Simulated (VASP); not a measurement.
GePt2, 3 atoms in the cell. The structure is cubic, space group Fm-3m (No. 225). The conventional cell has a = 5.833 Å, b = 5.833 Å, c = 5.833 Å, α = 90.00°, β = 90.00°, γ = 90.00°. Within 3.3 Å of Ge (site symmetry m-3m) lie 8 Pt at 2.53 Å. Within 3.3 Å of Pt (site symmetry -43m) lie 4 Ge at 2.53 Å and 6 Pt at 2.92 Å. 

- Program: VASP 6.6.1
- Task: single point
- Functional: r2SCAN
- Potentials or basis: VASP PAW PBE potentials, release 64 (Ge_d, Pt)
- Cutoff: 550 eV
- k mesh: 6 × 6 × 6
- Occupations: gaussian, width 0.1 eV
- Spin: no spin polarisation
- Dipole correction: no
- Further INCAR settings: ALGO = Normal; EDIFF = 1e-06; NBANDS = 24

Potentials or basis: VASP PAW PBE potentials, release 64 (Ge_d, Pt).

Command:

```bash
$ cat potpaw_PBE.64/Ge_d/POTCAR potpaw_PBE.64/Pt/POTCAR > POTCAR
$ cp INCAR.step1 INCAR
$ mpirun -np 1 vasp_std > vasp.out
$ cp INCAR.step2 INCAR
$ mpirun -np 1 vasp_std > vasp.out
```

Hardware: 1 thread of Intel(R) Xeon(R) Processor (Emerald Rapids) (shared host).

Q: Estimate the wall time of this run.

A: It took 62 s on 1 thread of Intel(R) Xeon(R) Processor (Emerald Rapids) (shared host), peak memory 0.19 GiB. Counts: k points 16.
